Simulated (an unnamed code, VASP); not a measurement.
## One calculation of Sb, two programs

File INCAR:

```
SYSTEM = Sb
ALGO     = Normal         ! electronic algorithm
EDIFF    = 1E-7           ! SCF threshold, eV
ENCUT    = 520            ! plane-wave cutoff, eV
GGA      = CA             ! functional
ISIF     = 2              ! what is computed and relaxed
ISMEAR   = -1             ! smearing method
LASPH    = .True.         ! aspherical terms in the spheres
LCHARG   = .False.        ! write CHGCAR
LREAL    = .False.        ! projectors in reciprocal space
LWAVE    = .False.        ! write WAVECAR
NBANDS   = 12             ! bands
NELM     = 60             ! most SCF steps
PREC     = Accurate       ! precision mode
SIGMA    = 0.03           ! smearing width, eV
```

File KPOINTS:

```
k-points
0
Gamma
  12 12 12
  0 0 0
```

Contents of POSCAR:

```
Sb
1.0
    2.1290943287      1.2292331838      3.7440000000
   -2.1290943287      1.2292331838      3.7440000000
    0.0000000000     -2.4584663675      3.7440000000
Sb
2
Direct
    0.2336400000      0.2336400000      0.2336400000
    0.7663600000      0.7663600000      0.7663600000
```

Input for the unnamed code:

```yaml
crystal:
  lattice:
    - [2.1290943287, 1.2292331838, 3.744]
    - [-2.1290943287, 1.2292331838, 3.744]
    - [0.0, -2.4584663675, 3.744]
  atoms:
    - { symbol: Sb, position: [0.23364, 0.23364, 0.23364] }
    - { symbol: Sb, position: [0.76636, 0.76636, 0.76636] }
kpoints:
  mp_grid: { grid: [12, 12, 12] }
  band_path:
    path:
      - [0.0, 0.0, 0.0]
      - [0.5, 0.5, 0.5]
      - [0.7614702888, 0.2385297112, 0.5]
      - [0.5, -0.2385297112, 0.2385297112]
      - [0.5, 0.0, 0.0]
      - [0.0, 0.0, 0.0]
      - [0.3692648556, -0.3692648556, 0.0]
      - [0.6307351444, 0.0, 0.3692648556]
      - [0.5, 0.0, 0.5]
    npoints: 5
scf:
  occupations: { method: fermi_dirac, width: 0.03 }
hamiltonian:
  xc: lda
  pseudopotentials: { kind: all_electron, lapw: { basis_error: 0.0005 } }
output:
  forces: true
  stress: true
  eigenvalues: true
```

Change from the starting cell: equal xx and yy strain of -1 %.

Alike in both runs: task single point; functional LDA; k mesh 12 × 12 × 12; occupations fermi-dirac, width 0.03 eV; no spin polarisation.

|  | VASP | unnamed code |
| --- | --- | --- |
| version | VASP 6.6.1 | unnamed code |
| potentials or method | VASP PAW LDA potentials, release 64 (Sb), cutoff 520 eV | all-electron LAPW, scalar-relativistic |

```tsv
	VASP	unnamed code	unnamed code less VASP
pressure (GPa)	0.8	0.5	-0.30
traceless stress, the component that is largest in VASP (GPa)	-0.80	-0.73	+0.075
rms of the force components (eV/Å)	0.134	0.091	-0.0437
```

LDA's correlation is that of Perdew and Zunger in VASP and of Perdew and Wang (1992) in the unnamed code. Atom by atom the forces differ by 0.044 eV/Å (rms over components). The unnamed code ran all-electron here, and VASP with PAW potentials.

Neither program's run includes spin-orbit coupling.

Run times:

- unnamed code: 58 s of wall time on 1 thread of an Arm Neoverse V1, started by `dft run input.yaml --threads 1 --pin off --max-ram 3072MiB --backend cpu --events-out ev --progress --plain --runs-dir out`.

Each run was timed once on a host shared with other jobs, which can slow it. A run may also have computed things that aren't shown. The unnamed code was a development build.
